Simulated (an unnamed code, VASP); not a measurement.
## One calculation of Cl, two programs

File INCAR:

```
PREC     = Accurate       # precision mode
ENCUT    = 520            # plane-wave cutoff, eV
EDIFF    = 1E-7           # SCF threshold, eV
ISMEAR   = 0              # smearing method
SIGMA    = 0.01           # smearing width, eV
LREAL    = F              # projectors in reciprocal space
LASPH    = T              # aspherical terms in the spheres
NELM     = 100            # most SCF steps
ALGO     = Normal         # electronic algorithm
ISIF     = 2              # what is computed and relaxed
LWAVE    = F              # write WAVECAR
LCHARG   = F              # write CHGCAR
GGA      = PS             # functional
NBANDS   = 22             # bands
```

Contents of KPOINTS:

```
regular mesh
0
Gamma
  6 6 2
```

The input POSCAR:

```
Cl
1.0
    3.1252371057     -2.0072452166      0.0000000000
    3.1252371057      2.0072452166      0.0000000000
    0.0000000000      0.0000000000      8.1465598679
Cl
4
Direct
    0.8756350467      0.1243649533      0.6074783337
    0.1243649533      0.8756350467      0.3925216663
    0.6243649533      0.3756350467      0.1074783337
    0.3756350467      0.6243649533      0.8925216663
```

Input for the unnamed code:

```yaml
crystal:
  lattice:
    - [3.1252371057, -2.0072452166, 0.0]
    - [3.1252371057, 2.0072452166, 0.0]
    - [0.0, 0.0, 8.1465598679]
  atoms:
    - { symbol: Cl, position: [0.8756350467, 0.1243649533, 0.6074783337] }
    - { symbol: Cl, position: [0.1243649533, 0.8756350467, 0.3925216663] }
    - { symbol: Cl, position: [0.6243649533, 0.3756350467, 0.1074783337] }
    - { symbol: Cl, position: [0.3756350467, 0.6243649533, 0.8925216663] }
kpoints:
  mp_grid: { grid: [6, 6, 2] }
hamiltonian:
  xc: pbesol
scf:
  occupations: { method: fixed }
  n_extra_bands: 5
output:
  forces: true
  stress: true
  eigenvalues: true
  write_density: true
  write_potential: true
  elf: true
  volumetric_format: npy
```

Alike in both runs: task single point; functional PBEsol; k mesh 6 × 6 × 2; no spin polarisation.

|  | VASP | unnamed code |
| --- | --- | --- |
| version | VASP 6.6.1 | unnamed code |
| potentials or method | VASP PAW PBE potentials, release 64 (Cl) | plane waves, PAW |
| plane-wave cutoff (eV) | 520 | 420 |
| occupations | gaussian, width 0.01 eV | fixed |
| valence electrons in the cell | 28 | 28 |

|  | VASP | unnamed code | unnamed code less VASP |
| --- | --- | --- | --- |
| gap on the k mesh at the Fermi level (eV) | 2.18 | 2.13 | -0.049 |
| pressure (GPa) | -0.2 | 0.1 | +0.33 |
| traceless stress, the component that is largest in VASP (GPa) | 0.92 | 0.66 | -0.261 |
| rms of the force components (eV/Å) | 0.035 | 0.068 | +0.0328 |

VASP's potentials were made for PBE, not for PBEsol. Atom by atom the forces differ by 0.089 eV/Å (rms over components).

Time and hardware:

- unnamed code: 0.97 s of wall time on 4 threads of an Arm Neoverse V2, started by `dft run input.yaml --threads 4 --pin off --max-ram 5529MiB --backend cpu --events-out ev --progress --plain --runs-dir out`.

Each run was timed once on a shared host, so it is rough. A run may also have computed things that aren't shown. The unnamed code was a development build.
